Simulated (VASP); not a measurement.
Pd: single point with PBEsol

The system is Pd.

```xyz
2
Lattice="0.0000 2.8443 2.8443 2.8443 0.0000 2.8443 2.8443 2.8443 0.0000" Properties=species:S:1:pos:R:3 pbc="T T T"
Pd    0.7111    0.7111    0.7111
Pd    4.9775    4.9775    4.9775
```

This isn't the form of Pd at room conditions, which is fcc.

```json
{
 "Program": "VASP 6.6.1",
 "Task": "single point",
 "Functional": "PBEsol",
 "Potentials or basis": "VASP PAW PBE potentials, release 64 (Pd)",
 "Cutoff": "500 eV",
 "k mesh": "16 × 16 × 16",
 "Occupations": "fermi-dirac, width 0.1 eV",
 "Spin": "no spin polarisation",
 "Dipole correction": "no",
 "Further INCAR settings": "ALGO = Normal; EDIFF = 1e-06; NBANDS = 17"
}
```

The pressure is -0.4 GPa and the band gap on the k mesh is zero (bands 10 and 11 overlap by 0.43 eV).

Levels at points of the mesh, in eV from the Fermi level:
```csv
k point,band 8,band 9,band 10,band 11,band 12,band 13
"(0.00, 0.00, 0.00)",-1.45,-1.45,-0.17,-0.17,11.97,11.97
"(0.50, 0.00, 0.00)",-1.10,-0.36,-0.36,-0.23,1.32,8.71
"(0.50, 0.50, 0.00)",-1.96,-0.17,-0.17,1.94,1.94,4.81
```

Run time: 96 s on 1 thread of Intel Xeon 8481C, with other jobs on the host, peak memory 0.23 GiB.

Caveat: the PAW data sets were made with another functional, which shifts forces and pressure a little.
